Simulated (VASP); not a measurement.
# Tc3Ge (Fm-3m) in VASP: a series of runs

The runs below take Tc3Ge through single point, relaxation of cell and atoms, with LDA.

Program: VASP 6.6.1. These are calculated values, not measurements. Logs are shortened: lines on timing, memory, paths and dates and some standing lists are left out, and cuts for length are marked.

## Step 1: The cell of the first run

Symmetry: Fm-3m, No. 225, cubic system. Conventional cell: a = 6.002 Å, b = 6.002 Å, c = 6.002 Å, α = 90.00°, β = 90.00°, γ = 90.00°. Ge (site symmetry m-3m) has 14 Tc at 2.60 to 3.00 Å within 3.4 Å. Within 3.4 Å of Tc (site symmetry m-3m) lie 8 Tc at 2.60 Å and 6 Ge at 3.00 Å. Tc (site symmetry -43m) has 4 Ge at 2.60 Å and 10 Tc at 2.60 to 3.00 Å within 3.4 Å.

## Step 2: Single point, LDA

File INCAR:

```
SYSTEM = Tc3Ge
PREC = Accurate ; ENCUT = 520
EDIFF = 1E-6 ; ISMEAR = 1
SIGMA = 0.05 ; LREAL = .FALSE.
LASPH = .TRUE. ; NELM = 60
ALGO = Normal ; ISIF = 2
LWAVE = .FALSE. ; LCHARG = .FALSE.
NBANDS = 34
```

File KPOINTS:

```
regular mesh
0
G
  7 7 7
  0 0 0
```

File POSCAR:

```
Tc3Ge
1.0
    0.0000000000      3.0007885401      3.0007885401
    3.0007885401      0.0000000000      3.0007885401
    3.0007885401      3.0007885401      0.0000000000
Ge Tc
1 3
Direct
    0.0000000000      0.0000000000      0.0000000000
    0.5000000000      0.5000000000      0.5000000000
    0.2500000000      0.2500000000      0.2500000000
    0.7500000000      0.7500000000      0.7500000000
```

Potentials or basis: VASP PAW LDA potentials, release 64 (Ge_d, Tc_pv).

Started as:

```console
> cat potpaw_LDA.64/Ge_d/POTCAR potpaw_LDA.64/Tc_pv/POTCAR > POTCAR
> mpirun -np 1 vasp_std > vasp.out
```

OUTCAR:

```text
SYSTEM = Tc3Ge
   PREC = Accurate
   ENCUT = 520
   EDIFF = 1E-6
   ISMEAR = 1
   LREAL = .FALSE.
   LASPH = .TRUE.
   NELM = 60
   ISIF = 2

 ion  position               nearest neighbor table
   1  0.000  0.000  0.000-   4 2.60   4 2.60   4 2.60   3 2.60   4 2.60   3 2.60   3 2.60   3 2.60
                             2 3.00   2 3.00   2 3.00   2 3.00   2 3.00   2 3.00
   2  0.500  0.500  0.500-   3 2.60   3 2.60   3 2.60   3 2.60   4 2.60   4 2.60   4 2.60   4 2.60
                             1 3.00   1 3.00   1 3.00   1 3.00   1 3.00   1 3.00
   3  0.250  0.250  0.250-   1 2.60   1 2.60   1 2.60   1 2.60   2 2.60   2 2.60   2 2.60   2 2.60
                             4 3.00   4 3.00   4 3.00   4 3.00   4 3.00   4 3.00
   4  0.750  0.750  0.750-   2 2.60   2 2.60   2 2.60   1 2.60   2 2.60   1 2.60   1 2.60   1 2.60
                             3 3.00   3 3.00   3 3.00   3 3.00   3 3.00   3 3.00

  LATTYP: Found a face centered cubic cell.
 ALAT       =     6.0015770802

  Lattice vectors:

 A1 = (   0.0000000000,   3.0007885401,   3.0007885401)
 A2 = (   3.0007885401,   0.0000000000,   3.0007885401)
 A3 = (   3.0007885401,   3.0007885401,   0.0000000000)

Analysis of symmetry for initial positions (statically):
=====================================================================
 Subroutine PRICEL returns:
 Original cell was already a primitive cell.

 Routine SETGRP: Setting up the symmetry group for a
 face centered cubic supercell.

 Subroutine GETGRP returns: Found 48 space group operations
 (whereof 48 operations were pure point group operations)
 out of a pool of 48 trial point group operations.

The static configuration has the point symmetry O_h .

Analysis of symmetry for dynamics (positions and initial velocities):
=====================================================================
 Subroutine PRICEL returns:
 Original cell was already a primitive cell.

 Routine SETGRP: Setting up the symmetry group for a
 face centered cubic supercell.

 Subroutine GETGRP returns: Found 48 space group operations
 (whereof 48 operations were pure point group operations)
 out of a pool of 48 trial point group operations.

The dynamic configuration has the point symmetry O_h .

 Subroutine INISYM returns: Found 48 space group operations
 (whereof 48 operations are pure point group operations),
 and found     1 'primitive' translations

----------------------------------------------------------------------------------------

                                     Primitive cell

  volume of cell :      54.0426

  direct lattice vectors                    reciprocal lattice vectors
     0.000000000  3.000788540  3.000788540    -0.166622870  0.166622870  0.166622870
     3.000788540  0.000000000  3.000788540     0.166622870 -0.166622870  0.166622870
     3.000788540  3.000788540  0.000000000     0.166622870  0.166622870 -0.166622870

  length of vectors
     4.243755851  4.243755851  4.243755851     0.288599277  0.288599277  0.288599277

  position of ions in fractional coordinates (direct lattice)
     0.000000000  0.000000000  0.000000000
     0.500000000  0.500000000  0.500000000
     0.250000000  0.250000000  0.250000000
     0.750000000  0.750000000  0.750000000

  ion indices of the primitive-cell ions
   primitive index   ion index
                 1           1
                 2           2
                 3           3
                 4           4

----------------------------------------------------------------------------------------

 KPOINTS: regular mesh

Automatic generation of k-mesh.
 Grid dimensions read from file:
 generate k-points for:    7    7    7

 Generating k-lattice:

  Cartesian coordinates                     Fractional coordinates (reciprocal lattice)
    -0.023803267  0.023803267  0.023803267     0.142857143  0.000000000  0.000000000
     0.023803267 -0.023803267  0.023803267     0.000000000  0.142857143  0.000000000
     0.023803267  0.023803267 -0.023803267     0.000000000  0.000000000  0.142857143

  Length of vectors
     0.041228468  0.041228468  0.041228468

  Shift w.r.t. Gamma in fractional coordinates (k-lattice)
     0.000000000  0.000000000  0.000000000

 Subroutine IBZKPT returns following result:
 ===========================================

 Found     20 irreducible k-points:

 Following reciprocal coordinates:
            Coordinates               Weight
  0.000000  0.000000  0.000000      1.000000
  0.142857  0.000000  0.000000      8.000000
  0.285714  0.000000  0.000000      8.000000
  0.428571  0.000000  0.000000      8.000000
  0.142857  0.142857  0.000000      6.000000
  0.285714  0.142857  0.000000     24.000000
[... 12 lines left out ...]
 -0.428571  0.428571  0.142857     24.000000
 -0.285714  0.428571  0.142857     24.000000
   k-points           NKPTS =     20   k-points in BZ     NKDIM =     20   number of bands    NBANDS=     34
   number of dos      NEDOS =    301   number of ions     NIONS =      4
   total plane-waves  NPLWV =  32768
   dimension x,y,z NGX =    32 NGY =   32 NGZ =   32
   dimension x,y,z NGXF=    64 NGYF=   64 NGZF=   64
   ions per type =               1   3
   NGX,Y,Z   is equivalent  to a cutoff of  12.54, 12.54, 12.54 a.u.
   NGXF,Y,Z  is equivalent  to a cutoff of  25.07, 25.07, 25.07 a.u.
 SYSTEM =  Tc3Ge
   PREC   = accura    normal or accurate (medium, high low for compatibility)
   ISTART =      0    job   : 0-new  1-cont  2-samecut
   ICHARG =      2    charge: 1-file 2-atom 10-const
   ISPIN  =      1    spin polarized calculation?
   LNONCOLLINEAR =      F non collinear calculations
   LSORBIT =      F    spin-orbit coupling
   LASPH  =      T    aspherical Exc in radial PAW
   ENCUT  =  520.0 eV  38.22 Ry    6.18 a.u.   7.89  7.89  7.89*2*pi/ulx,y,z
   NELM   =     60;   NELMIN=  2; NELMDL= -5     # of ELM steps
   EDIFF  = 0.1E-05   stopping-criterion for ELM
   LREAL  =      F    real-space projection
   EDIFFG = 0.1E-04   stopping-criterion for IOM
   NSW    =      0    number of steps for IOM
   IBRION =     -1    ionic relax: 0-MD 1-quasi-New 2-CG
   NFREE  =      0    steps in history (QN), initial steepest desc. (CG)
   ISIF   =      2    stress and relaxation
   ISYM   =      2    0-nonsym 1-usesym 2-fastsym
   POTIM  = 0.5000    time-step for ionic-motion
   TEBEG  =    0.0;   TEEND  =   0.0 temperature during run
   PSTRESS=    0.0 pullay stress
   NELECT =      53.0000    total number of electrons
   NUPDOWN=      -1.0000    fix difference up-down
   EMIN   =  10.00;   EMAX   =-10.00  energy-range for DOS
   EFERMI =   0.00;   METHOD = LEGACY
   ISMEAR =     1;   SIGMA  =   0.05  broadening in eV -4-tet -1-fermi 0-gaus
   EFERMI_NEDOS =   21; number of points for ismear=-14 and -15
   IALGO  =     38    algorithm
   IMIX   =      4    mixing-type and parameters
     AMIX     =   0.40;   BMIX     =  1.00
     AMIX_MAG =   1.60;   BMIX_MAG =  1.00
  volume/ion in A,a.u.               =      13.51        91.17
  Fermi-wavevector in a.u.,A,eV,Ry     =   1.626502  3.073644 35.994353  2.645510
  Thomas-Fermi vector in A             =   2.719451
   LORBIT       =      0    0 simple, 1 ext, 2 COOP (PROOUT), +10 PAW based schemes
   GGA     = CA    functional components
   LHFCALC =     F    Hartree Fock is set to
   AEXX    =    0.0000 exact exchange contribution
   IVDW    =     0    specifies the selected vdW correction
   LEPSILON=     F    determine dielectric tensor
   LRPA    =     F    only Hartree local field effects (RPA)
 non-spin polarized calculation
 Methfessel and Paxton  Order N= 1 SIGMA  =   0.05
  energy-cutoff  :      520.00
  volume of cell :       54.04
 maximum number of plane-waves:      1468
   NGX = 15   NGY = 15   NGZ = 15

 number of electron      53.0000028 magnetization

 Free energy of the ion-electron system (eV)
  ---------------------------------------------------
  ext. energy  EPLUGINS =         0.00000000
  ---------------------------------------------------
  free energy    TOTEN  =       -40.18329508 eV

  energy without entropy =      -40.18249363  energy(sigma->0) =      -40.18302793

 E-fermi :  13.0184     XC(G=0): -14.1218

 val. band max:       12.9207572643   @ k =  -0.4286   0.4286   0.0000
 cond. band min:      13.0192712532   @ k =   0.1429   0.0000   0.0000
 fundamental gap:      0.0985139889
 Fermi energy:        13.0184284313

 k-point     1 :       0.0000    0.0000    0.0000
  band No.  band energies     occupation
      1     -26.3541      2.00000
      2     -26.3541      2.00000
      3     -26.3541      2.00000
      4     -25.7410      2.00000
      5     -25.7410      2.00000
      6     -25.7410      2.00000
[... 26 lines left out ...]
     33      17.8689      0.00000
     34      17.8689      0.00000

 k-point     2 :       0.1429    0.0000    0.0000
  band No.  band energies     occupation
      1     -26.3739      2.00000
      2     -26.3739      2.00000
      3     -26.3711      2.00000
      4     -25.7168      2.00000
      5     -25.7168      2.00000
      6     -25.6787      2.00000
[... 26 lines left out ...]
     33      18.1605      0.00000
     34      18.6485      0.00000

 k-point     3 :       0.2857    0.0000    0.0000
  band No.  band energies     occupation
      1     -26.4138      2.00000
      2     -26.4138      2.00000
      3     -26.3845      2.00000
      4     -25.6667      2.00000
      5     -25.6667      2.00000
      6     -25.5719      2.00000
[... 26 lines left out ...]
     33      18.7669      0.00000
     34      18.7669      0.00000
[... 556 lines left out ...]
 k-point    19 :      -0.4286    0.4286    0.1429
  band No.  band energies     occupation
      1     -26.5568      2.00000
      2     -26.4928      2.00000
      3     -26.2810      2.00000
      4     -25.7689      2.00000
      5     -25.4904      2.00000
      6     -25.4668      2.00000
[... 26 lines left out ...]
     33      15.7465      0.00000
     34      19.6506      0.00000

 k-point    20 :      -0.2857    0.4286    0.1429
  band No.  band energies     occupation
      1     -26.5564      2.00000
      2     -26.4331      2.00000
      3     -26.3515      2.00000
      4     -25.7719      2.00000
      5     -25.4960      2.00000
      6     -25.4599      2.00000
[... 26 lines left out ...]
     33      15.7234      0.00000
     34      19.8986      0.00000

------------------------ aborting loop because EDIFF is reached ----------------------------------------

  FORCE on cell =-STRESS in cart. coord.  units (eV):
  Direction    XX          YY          ZZ          XY          YZ          ZX
  --------------------------------------------------------------------------------------
  -------------------------------------------------------------------------------------
  Total        1.7203320      1.7203320      1.7203320      0.0000000      0.0000000      0.0000000
  in kB       51.0019364     51.0019364     51.0019364      0.0000000      0.0000000      0.0000000
  external PRESSURE =      51.0019364 kB  Pullay stress =       0.0000000 kB

 VOLUME and BASIS-vectors are now :
 -----------------------------------------------------------------------------
  energy-cutoff  :      520.00
  volume of cell :       54.04
      direct lattice vectors                 reciprocal lattice vectors
     0.000000000  3.000788540  3.000788540    -0.166622870  0.166622870  0.166622870
     3.000788540  0.000000000  3.000788540     0.166622870 -0.166622870  0.166622870
     3.000788540  3.000788540  0.000000000     0.166622870  0.166622870 -0.166622870

 POSITION                                       TOTAL-FORCE (eV/Angst)
 -----------------------------------------------------------------------------------
      0.00000      0.00000      0.00000        -0.000000     -0.000000     -0.000000
      3.00079      3.00079      3.00079        -0.000000     -0.000000     -0.000000
      1.50039      1.50039      1.50039         0.000000      0.000000      0.000000
      4.50118      4.50118      4.50118        -0.000000     -0.000000     -0.000000
 -----------------------------------------------------------------------------------
    total drift:                                0.000000     -0.000000      0.000000

  FREE ENERGIE OF THE ION-ELECTRON SYSTEM (eV)
  ---------------------------------------------------
  free  energy   TOTEN  =       -40.1832950816 eV

  energy  without entropy=      -40.1824936316  energy(sigma->0) =      -40.18302793
```

It took 50 s on 1 thread of Oxide Virtual Turin-like, shared host; peak memory 0.13 GiB.

Results:

```
Free energy            : -40.1833 eV
Pressure               : 5.1 GPa
Band gap on the k mesh : zero (an odd number of electrons rules out a gap without spin polarisation)
```

Caveat: the cell stands under pressure.

## Step 3: Single point, LDA

This run uses another cell than the first one, of 13.72 Å³/atom.

File INCAR:

```
SYSTEM = Tc3Ge
PREC = Accurate
ENCUT = 520
EDIFF = 1E-6
ISMEAR = 1
SIGMA = 0.05
LREAL = .False.
LASPH = .True.
NELM = 60
ALGO = Normal
ISIF = 2
LWAVE = .False.
LCHARG = .True.
GGA = CA
LELF = .True.
LVHAR = .True.
NBANDS = 34
```

File KPOINTS:

```
regular mesh
0
Gamma
  7 7 7
  0 0 0
```

File POSCAR:

```
Tc3Ge
1.0
    0.0000000000      3.0159442949      3.0159442949
    3.0159442949      0.0000000000      3.0159442949
    3.0159442949      3.0159442949      0.0000000000
Ge Tc
1 3
Direct
    0.0000000000      0.0000000000      0.0000000000
    0.5000000000      0.5000000000      0.5000000000
    0.2500000000      0.2500000000      0.2500000000
    0.7500000000      0.7500000000      0.7500000000
```

Potentials or basis: VASP PAW LDA potentials, release 64 (Ge_d, Tc_pv).

Started as:

```console
> cat potpaw_LDA.64/Ge_d/POTCAR potpaw_LDA.64/Tc_pv/POTCAR > POTCAR
> mpirun -np 1 vasp_std > vasp.out
```

Wall time 56 s (1 thread of Oxide Virtual Turin-like, shared host); peak memory 0.14 GiB.

The run converged. Its results:

| Item | Value |
| --- | --- |
| Free energy | -40.1983 eV |
| Pressure | 0.5 GPa |
| Band gap on the k mesh | zero (an odd number of electrons rules out a gap without spin polarisation) |

Levels at points of the mesh, in eV from the Fermi level:
```
           k point  band 23  band 24  band 25  band 26  band 27  band 28  band 29  band 30
(0.00, 0.00, 0.00)    -2.88     0.87     0.87     0.87     1.03     1.03     1.15     1.84
```

## Step 4: Relaxation of cell and atoms, LDA

This run uses another cell than the first one, of 13.72 Å³/atom.

File INCAR:

```
SYSTEM = Tc3Ge
  PREC = Accurate
  ENCUT = 600
  EDIFF = 1E-7
  ISMEAR = 1
  SIGMA = 0.05
  LREAL = .FALSE.
  LASPH = .TRUE.
  NELM = 60
  ALGO = Normal
  ISIF = 3
  LWAVE = .FALSE.
  LCHARG = .FALSE.
  IBRION = 2
  NSW = 80
  EDIFFG = -0.02
```

File KPOINTS:

```
regular mesh
0
G
  7 7 7
  0 0 0
```

POSCAR is that of step 3.

Started as:

```console
> cat potpaw_LDA.64/Ge_d/POTCAR potpaw_LDA.64/Tc_pv/POTCAR > POTCAR
> mpirun -np 1 vasp_std > vasp.out
```

It took 3.4 min on 1 thread of Oxide Virtual Turin-like, shared host; peak memory 0.17 GiB.

The run converged. Its results:

| Quantity | Value |
| --- | --- |
| Free energy | -40.1992 eV |
| Relaxed volume | 13.74 Å³/atom |
| Relaxed cell | a = 4.268 Å, b = 4.268 Å, c = 4.268 Å, α = 60.00°, β = 60.00°, γ = 60.00° |
| Space group after relaxing (to 0.1 Å) | Fm-3m (No. 225) |
| Energy gained by relaxing | 0.0 meV/atom |
| Ionic steps | 3 |
| Pressure after relaxing | 0.0 GPa |
| Band gap on the k mesh | zero (an odd number of electrons rules out a gap without spin polarisation) |

The path:
```
step  energy change (eV)  largest force (eV/Å)  pressure (GPa)  volume (Å³)
   1              0.0000                0.0000            0.57        54.87
   2              0.0011                0.0000           -1.53        55.25
   3             -0.0002                0.0000            0.00        54.97
```

Final structure:
```xyz
4
Lattice="0.0000 3.0179 3.0179 3.0179 0.0000 3.0179 3.0179 3.0179 0.0000" Properties=species:S:1:pos:R:3 pbc="T T T"
Ge    0.0000    0.0000    0.0000
Tc    3.0179    3.0179    3.0179
Tc    1.5090    1.5090    1.5090
Tc    4.5269    4.5269    4.5269
```

Levels at points of the mesh, in eV from the Fermi level:
| k point | band 24 | band 25 | band 26 | band 27 | band 28 | band 29 |
| --- | --- | --- | --- | --- | --- | --- |
| (0.00, 0.00, 0.00) | 0.87 | 0.87 | 0.87 | 1.03 | 1.03 | 1.14 |

## Step 5: Overview

```csv
task,cell,cutoff (eV),gap on the mesh (eV),pressure (GPa)
single point,"a = 4.244 Å, angles 60.0°, 4 atoms",520,none,5.1
single point,"a = 4.265 Å, angles 60.0°, 4 atoms",520,none,0.5
relaxation of cell and atoms,"relaxed from a = 4.265 Å, angles 60.0°, 4 atoms",600,none,0.0
```

Alike in all rows: level LDA; potentials or basis VASP PAW LDA potentials, release 64 (Ge_d, Tc_pv); no spin polarisation; k mesh 7 × 7 × 7; smearing methfessel-paxton 0.05 eV.

Caveats: the cell stands under pressure (at least some runs).

Total energies depend on the potentials used, so only differences within one code and one set of settings carry meaning.

The gap in the log of VASP goes by the Fermi energy; the results here count the filled bands.